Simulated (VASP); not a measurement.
# TiH5 (P6/mmm) in VASP: a series of runs

Runs on TiH5. Level: PBE. Tasks: relaxation of cell and atoms, single point.

Everything below comes from runs of VASP 6.6.1. Logs are shortened: lines on timing, memory, paths and dates and some standing lists are left out, and cuts for length are marked.

## Step 1: The cell of the first run

It takes space group P6/mmm (No. 191, hexagonal). Conventional cell: a = 3.120 Å, b = 3.120 Å, c = 7.023 Å, α = 90.00°, β = 90.00°, γ = 120.00°. Ti (site symmetry 6/mmm) has 2 H at 2.29 Å within 3.0 Å. H (site symmetry mmm) has 8 H at 1.56 to 1.98 Å within 2.1 Å. Within 2.6 Å of H (site symmetry 6mm) lie 7 H at 1.98 to 2.44 Å and 1 Ti at 2.29 Å.

The cell was generated, and may not be a known phase.

## Step 2: Relaxation of cell and atoms, PBE

The input, INCAR:

```
  ALGO = Normal
  EDIFF = 1E-7
  EDIFFG = -0.08
  ENCUT = 500
  GGA = PE
  GGA_COMPAT = False
  IBRION = 2
  ISIF = 3
  ISMEAR = 0
  LASPH = True
  LCHARG = False
  LREAL = False
  LWAVE = False
  NELM = 120
  NELMIN = 4
  NSW = 36
  PREC = Accurate
  SIGMA = 0.2
```

The input, KPOINTS:

```
k-points
0
Gamma
  6 6 3
```

The input, POSCAR:

```
TiH5
1.0
    3.1202502600      0.0000000000      0.0000000000
   -1.5601251300      2.7022159900      0.0000000000
    0.0000000000      0.0000000000      7.0227696800
Ti H
1 5
Direct
    0.0000000000      0.0000000000      0.5000000000
    0.5000000000      0.0000000000      0.0000000000
    0.0000000000      0.5000000000      0.0000000000
    0.5000000000      0.5000000000      0.0000000000
    0.0000000000      0.0000000000      0.1736234800
    0.0000000000      0.0000000000      0.8263765200
```

Potentials or basis: VASP PAW PBE potentials, release 64 (Ti_sv, H).

Command:

```console
$ cat potpaw_PBE.64/Ti_sv/POTCAR potpaw_PBE.64/H/POTCAR > POTCAR
$ mpirun -np 1 vasp_std > vasp.out
```

OUTCAR:

```text
EDIFF = 1E-7
   EDIFFG = -0.08
   ENCUT = 500
   GGA = PE
   IBRION = 2
   ISIF = 3
   ISMEAR = 0
   LASPH = True
   LREAL = False
   NELM = 120
   NELMIN = 4
   NSW = 36
   PREC = Accurate

 ion  position               nearest neighbor table
   1  0.000  0.000  0.500-
   2  0.500  0.000  0.000-
   3  0.000  0.500  0.000-
   4  0.500  0.500  0.000-
   5  0.000  0.000  0.174-
   6  0.000  0.000  0.826-

  LATTYP: Found a hexagonal cell.
 ALAT       =     3.1202502600
 C/A-ratio  =     2.2507071853

  Lattice vectors:

 A1 = (   3.1202502600,   0.0000000000,   0.0000000000)
 A2 = (  -1.5601251300,   2.7022159900,   0.0000000000)
 A3 = (   0.0000000000,   0.0000000000,   7.0227696800)

Analysis of symmetry for initial positions (statically):
=====================================================================
 Subroutine PRICEL returns:
 Original cell was already a primitive cell.

 Routine SETGRP: Setting up the symmetry group for a
 hexagonal supercell.

 Subroutine GETGRP returns: Found 24 space group operations
 (whereof 24 operations were pure point group operations)
 out of a pool of 24 trial point group operations.

The static configuration has the point symmetry D_6h.

Analysis of symmetry for dynamics (positions and initial velocities):
=====================================================================
 Subroutine PRICEL returns:
 Original cell was already a primitive cell.

 Routine SETGRP: Setting up the symmetry group for a
 hexagonal supercell.

 Subroutine GETGRP returns: Found 24 space group operations
 (whereof 24 operations were pure point group operations)
 out of a pool of 24 trial point group operations.

The dynamic configuration has the point symmetry D_6h.

 Subroutine INISYM returns: Found 24 space group operations
 (whereof 24 operations are pure point group operations),
 and found     1 'primitive' translations

----------------------------------------------------------------------------------------

                                     Primitive cell

  volume of cell :      59.2131

  direct lattice vectors                    reciprocal lattice vectors
     3.120250260  0.000000000  0.000000000     0.320487114  0.185033321  0.000000000
    -1.560125130  2.702215990  0.000000000     0.000000000  0.370066643  0.000000000
     0.000000000  0.000000000  7.022769680     0.000000000  0.000000000  0.142393962

  length of vectors
     3.120250260  3.120250259  7.022769680     0.370066643  0.370066643  0.142393962

  position of ions in fractional coordinates (direct lattice)
     0.000000000  0.000000000  0.500000000
     0.500000000  0.000000000  0.000000000
     0.000000000  0.500000000  0.000000000
     0.500000000  0.500000000  0.000000000
     0.000000000  0.000000000  0.173623480
     0.000000000  0.000000000  0.826376520

  ion indices of the primitive-cell ions
   primitive index   ion index
                 1           1
                 2           2
                 3           3
                 4           4
                 5           5
                 6           6

----------------------------------------------------------------------------------------

 KPOINTS: k-points

Automatic generation of k-mesh.
 Grid dimensions read from file:
 generate k-points for:    6    6    3

 Generating k-lattice:

  Cartesian coordinates                     Fractional coordinates (reciprocal lattice)
     0.053414519  0.030838887  0.000000000     0.166666667  0.000000000  0.000000000
     0.000000000  0.061677774  0.000000000     0.000000000  0.166666667  0.000000000
     0.000000000  0.000000000  0.047464654     0.000000000  0.000000000  0.333333333

  Length of vectors
     0.061677774  0.061677774  0.047464654

  Shift w.r.t. Gamma in fractional coordinates (k-lattice)
     0.000000000  0.000000000  0.000000000

 Subroutine IBZKPT returns following result:
 ===========================================

 Found     14 irreducible k-points:

 Following reciprocal coordinates:
            Coordinates               Weight
  0.000000  0.000000  0.000000      1.000000
  0.166667  0.000000  0.000000      6.000000
  0.333333 -0.000000  0.000000      6.000000
  0.500000  0.000000  0.000000      3.000000
  0.166667  0.166667  0.000000      6.000000
  0.333333  0.166667  0.000000     12.000000
  0.333333  0.333333  0.000000      2.000000
  0.000000  0.000000  0.333333      2.000000
  0.166667  0.000000  0.333333     12.000000
  0.333333 -0.000000  0.333333     12.000000
  0.500000  0.000000  0.333333      6.000000
  0.166667  0.166667  0.333333     12.000000
  0.333333  0.166667  0.333333     24.000000
  0.333333  0.333333  0.333333      4.000000
   k-points           NKPTS =     14   k-points in BZ     NKDIM =     14   number of bands    NBANDS=     12
   number of dos      NEDOS =    301   number of ions     NIONS =      6
   total plane-waves  NPLWV =  31104
   dimension x,y,z NGX =    24 NGY =   24 NGZ =   54
   dimension x,y,z NGXF=    48 NGYF=   48 NGZF=  108
   ions per type =               1   5
   NGX,Y,Z   is equivalent  to a cutoff of  12.79, 12.79, 12.78 a.u.
   NGXF,Y,Z  is equivalent  to a cutoff of  25.57, 25.57, 25.57 a.u.
 SYSTEM =  unknown system
   PREC   = accura    normal or accurate (medium, high low for compatibility)
   ISTART =      0    job   : 0-new  1-cont  2-samecut
   ICHARG =      2    charge: 1-file 2-atom 10-const
   ISPIN  =      1    spin polarized calculation?
   LNONCOLLINEAR =      F non collinear calculations
   LSORBIT =      F    spin-orbit coupling
   LASPH  =      T    aspherical Exc in radial PAW
   ENCUT  =  500.0 eV  36.75 Ry    6.06 a.u.   5.69  5.69 12.80*2*pi/ulx,y,z
   NELM   =    120;   NELMIN=  4; NELMDL= -5     # of ELM steps
   EDIFF  = 0.1E-06   stopping-criterion for ELM
   LREAL  =      F    real-space projection
   EDIFFG = -.8E-01   stopping-criterion for IOM
   NSW    =     36    number of steps for IOM
   IBRION =      2    ionic relax: 0-MD 1-quasi-New 2-CG
   NFREE  =      1    steps in history (QN), initial steepest desc. (CG)
   ISIF   =      3    stress and relaxation
   ISYM   =      2    0-nonsym 1-usesym 2-fastsym
   POTIM  = 0.5000    time-step for ionic-motion
   TEBEG  =    0.0;   TEEND  =   0.0 temperature during run
   PSTRESS=    0.0 pullay stress
   NELECT =      17.0000    total number of electrons
   NUPDOWN=      -1.0000    fix difference up-down
   EMIN   =  10.00;   EMAX   =-10.00  energy-range for DOS
   EFERMI =   0.00;   METHOD = LEGACY
   ISMEAR =     0;   SIGMA  =   0.20  broadening in eV -4-tet -1-fermi 0-gaus
   EFERMI_NEDOS =   21; number of points for ismear=-14 and -15
   IALGO  =     38    algorithm
   IMIX   =      4    mixing-type and parameters
     AMIX     =   0.40;   BMIX     =  1.00
     AMIX_MAG =   1.60;   BMIX_MAG =  1.00
  volume/ion in A,a.u.               =       9.87        66.60
  Fermi-wavevector in a.u.,A,eV,Ry     =   1.079987  2.040879 15.869451  1.166372
  Thomas-Fermi vector in A             =   2.215966
   LORBIT       =      0    0 simple, 1 ext, 2 COOP (PROOUT), +10 PAW based schemes
   GGA     = PE    functional components
   LHFCALC =     F    Hartree Fock is set to
   AEXX    =    0.0000 exact exchange contribution
   IVDW    =     0    specifies the selected vdW correction
   LEPSILON=     F    determine dielectric tensor
   LRPA    =     F    only Hartree local field effects (RPA)
 conjugate gradient relaxation of ions
 non-spin polarized calculation
 Gauss-broadening in eV      SIGMA  =   0.20
  energy-cutoff  :      500.00
  volume of cell :       59.21
 maximum number of plane-waves:      1526
 NGX is ok and might be reduce to    24

--------------------------------------- Ionic step        1  -------------------------------------------

 number of electron      17.0000004 magnetization

 Free energy of the ion-electron system (eV)
  ---------------------------------------------------
  ext. energy  EPLUGINS =         0.00000000
  ---------------------------------------------------
  free energy    TOTEN  =       -17.56629025 eV

  energy without entropy =      -17.48945434  energy(sigma->0) =      -17.52787230

------------------------ aborting loop because EDIFF is reached ----------------------------------------

  FORCE on cell =-STRESS in cart. coord.  units (eV):
  Direction    XX          YY          ZZ          XY          YZ          ZX
  --------------------------------------------------------------------------------------
  -------------------------------------------------------------------------------------
  Total       -6.1967955     -6.1967955     -5.8627814      0.0000000      0.0000000     -0.0000000
  in kB     -167.6717265   -167.6717263   -158.6340357      0.0000000      0.0000000     -0.0000000
  external PRESSURE =    -164.6591628 kB  Pullay stress =       0.0000000 kB
[... 101 lines left out ...]
  FREE ENERGIE OF THE ION-ELECTRON SYSTEM (eV)
  ---------------------------------------------------
  free  energy   TOTEN  =       -19.3817717977 eV

  energy  without entropy=      -19.3243990299  energy(sigma->0) =      -19.35308541

 E-fermi :   2.9607     XC(G=0): -10.1977

 val. band max:        2.9298813617   @ k =   0.1667   0.1667   0.3333
 cond. band min:       3.5255250675   @ k =   0.3333   0.3333   0.3333
 fundamental gap:      0.5956437058
 Fermi energy:         2.9606636797

 k-point     1 :       0.0000    0.0000    0.0000
  band No.  band energies     occupation
      1     -53.1879      2.00000
      2     -29.2426      2.00000
      3     -28.6090      2.00000
      4     -28.6090      2.00000
      5      -9.3055      2.00000
      6      -2.0899      2.00000
      7      -1.7061      2.00000
      8       0.7426      2.00000
      9       4.4914      0.00000
     10       4.4914      0.00000
     11       7.2917      0.00000
     12       7.2917      0.00000
[... 181 lines left out ...]
 k-point    14 :       0.3333    0.3333    0.3333
  band No.  band energies     occupation
      1     -52.7835      2.00000
      2     -29.7444      2.00000
      3     -29.7444      2.00000
      4     -28.9244      2.00000
      5      -0.6474      2.00000
      6      -0.6474      2.00000
      7       1.5387      2.00000
      8       2.6938      1.94083
      9       3.5255      0.00006
     10       3.5255      0.00006
     11       3.7356      0.00000
     12       3.7356      0.00000

[... ionic steps 4 to 9 ...]

--------------------------------------- Ionic step       10  -------------------------------------------

 number of electron      17.0000006 magnetization

------------------------ aborting loop because EDIFF is reached ----------------------------------------
[... 75 lines left out ...]
--------------------------------------- Ionic step       12  -------------------------------------------

 number of electron      17.0000001 magnetization

 Free energy of the ion-electron system (eV)
  ---------------------------------------------------
  ext. energy  EPLUGINS =         0.00000000
  ---------------------------------------------------
  free energy    TOTEN  =       -19.86629879 eV

  energy without entropy =      -19.84426571  energy(sigma->0) =      -19.85528225

 E-fermi :   2.0016     XC(G=0):  -9.5428

 val. band max:        1.9420556530   @ k =   0.1667   0.1667   0.3333
 cond. band min:       2.1479109837   @ k =   0.3333   0.3333   0.3333
 fundamental gap:      0.2058553307
 Fermi energy:         2.0015583814

 k-point     1 :       0.0000    0.0000    0.0000
  band No.  band energies     occupation
      1     -54.2842      2.00000
      2     -30.3888      2.00000
      3     -29.8561      2.00000
      4     -29.8561      2.00000
      5      -9.3209      2.00000
      6      -3.4852      2.00000
      7      -2.3487      2.00000
      8      -0.4277      2.00000
      9       3.4002      0.00000
     10       3.4002      0.00000
     11       5.9520      0.00000
     12       5.9520      0.00000
[... 226 lines left out ...]
  FREE ENERGIE OF THE ION-ELECTRON SYSTEM (eV)
  ---------------------------------------------------
  free  energy   TOTEN  =       -19.8662987860 eV

  energy  without entropy=      -19.8442657113  energy(sigma->0) =      -19.85528225

 reached required accuracy - stopping structural energy minimisation
```

It took 2.5 min on 1 thread of Intel Xeon (Emerald Rapids), shared host; peak memory 0.19 GiB.

What came out:

- Free energy: -19.8663 eV
- Relaxed volume: 7.36 Å³/atom
- Relaxed cell: a = 2.605 Å, b = 2.605 Å, c = 7.512 Å, α = 90.00°, β = 90.00°, γ = 120.00°
- Space group after relaxing (to 0.1 Å): P6/mmm (No. 191)
- Energy gained by relaxing: 383.3 meV/atom
- Ionic steps: 12
- Pressure after relaxing: 0.2 GPa
- Largest force after relaxing: 0.054 eV/Å
- Band gap on the k mesh: zero (an odd number of electrons rules out a gap without spin polarisation)

Forces in eV/Å, atoms in the order of the input:
```
Ti   0.000  0.000  0.000
H    0.000  0.000  0.000
H    0.000  0.000  0.000
H    0.000  0.000  0.000
H    0.000  0.000  0.054
H    0.000  0.000 -0.054
```

Stress tensor (GPa, compression positive):
```
 0.56  0.00  0.00
 0.00  0.56  0.00
 0.00  0.00 -0.46
```

The path:
| step | energy change (eV) | largest force (eV/Å) | pressure (GPa) | volume (Å³) |
| --- | --- | --- | --- | --- |
| 1 | 0.0000 | 1.4380 | -16.47 | 59.21 |
| 2 | -0.9897 | 1.3461 | -13.89 | 50.94 |
| 3 | -1.8155 | 0.7426 | -3.83 | 40.88 |
| 4 | -1.8583 | 0.2065 | 4.69 | 36.99 |
| 5 | -1.8717 | 0.4077 | 1.50 | 38.24 |
| 6 | -1.9911 | 0.4696 | 2.08 | 38.03 |
| 7 | -2.0956 | 0.5882 | 5.72 | 37.29 |
| 8 | -2.1804 | 0.4372 | 4.42 | 38.61 |
| 9 | -2.2822 | 0.1535 | 3.11 | 42.09 |
| 10 | -2.2829 | 0.2441 | 3.06 | 42.57 |
| 11 | -2.2988 | 0.1271 | -0.48 | 44.58 |
| 12 | -2.3000 | 0.0536 | 0.22 | 44.15 |

Final structure:
```cif
data_structure
_symmetry_space_group_name_H-M 'P 1'
_symmetry_Int_Tables_number 1
_cell_length_a 2.6050
_cell_length_b 2.6050
_cell_length_c 7.5124
_cell_angle_alpha 90.000
_cell_angle_beta 90.000
_cell_angle_gamma 120.000
_cell_volume 44.15
loop_
_atom_site_label
_atom_site_type_symbol
_atom_site_fract_x
_atom_site_fract_y
_atom_site_fract_z
_atom_site_occupancy
Ti1 Ti 0.00000 0.00000 0.50000 1
H1 H 0.50000 0.00000 0.00000 1
H2 H 0.00000 0.50000 0.00000 1
H3 H 0.50000 0.50000 0.00000 1
H4 H 0.00000 0.00000 0.26035 1
H5 H 0.00000 0.00000 0.73965 1
```

Caveat: the k points lie up to 0.46 Å⁻¹ apart in the final cell, too coarse for converged energies and pressures of a metal; the volume moved by over 15 % at a fixed basis, so the end points are rough; an odd number of electrons without spin polarisation forces a metal; a magnetic or distorted state may lie lower; the relaxation stopped at a loose force limit of 0.08 eV/Å, so its end isn't a converged minimum.

## Step 3: Single point, PBE

This run uses another cell than the first one, of 8.47 Å³/atom.

The input, INCAR:

```
PREC = Accurate
ENCUT = 500
EDIFF = 1E-6
ISMEAR = 0
SIGMA = 0.2
LREAL = F
LASPH = T
NELM = 120
ALGO = Normal
ISIF = 2
LWAVE = F
LCHARG = F
GGA = PE
NBANDS = 18
GGA_COMPAT = F
```

The input, KPOINTS:

```
regular mesh
0
Gamma
  6 6 3
```

The input, POSCAR:

```
TiH5
1.0
    3.2157537223      0.0000000029      0.0000000000
   -1.6078768636      2.7849244144      0.0000000000
    0.0000000000      0.0000000000      5.6733932119
Ti H
1 5
Direct
    0.0000000000      0.0000000000      0.0000000000
    0.3333333333      0.6666666667      0.0000000000
    0.6666666667      0.3333333333      0.0000000000
    0.0000000000      0.0000000000      0.6707016030
    0.0000000000      0.0000000000      0.3292983970
    0.0000000000      0.0000000000      0.5000000000
```

Potentials or basis: VASP PAW PBE potentials, release 64 (Ti_sv, H).

Command:

```console
$ cat potpaw_PBE.64/Ti_sv/POTCAR potpaw_PBE.64/H/POTCAR > POTCAR
$ mpirun -np 1 vasp_std > vasp.out
```

Wall time 14 s (1 thread of Intel Xeon 8481C, shared host); peak memory 0.16 GiB.

It converged, with:

```yaml
Free_energy: -24.2261 eV
Pressure: -0.2 GPa
Largest_force: 0.012 eV/Å
Band_gap_on_the_k_mesh: zero (an odd number of electrons rules out a gap without spin polarisation)
```

Forces on the atoms (eV/Å):
```
Ti   0.000  0.000  0.000
H    0.000  0.000  0.000
H    0.000  0.000  0.000
H    0.000  0.000  0.012
H    0.000  0.000 -0.012
H    0.000  0.000  0.000
```

Levels at points of the mesh, in eV from the Fermi level:
```csv
k point,band 6,band 7,band 8,band 9,band 10,band 11
"(0.00, 0.00, 0.00)",-7.56,-2.68,-0.09,-0.09,1.18,1.63
"(0.50, 0.00, 0.00)",-5.44,-4.93,-0.88,-0.48,1.30,1.39
```

Caveat: the k points lie up to 0.38 Å⁻¹ apart, too coarse for converged energies and pressures of a metal; an odd number of electrons without spin polarisation forces a metal; a magnetic or distorted state may lie lower.

[end of part 1 of 2]

The gap in the log of VASP goes by the Fermi energy; the results here count the filled bands.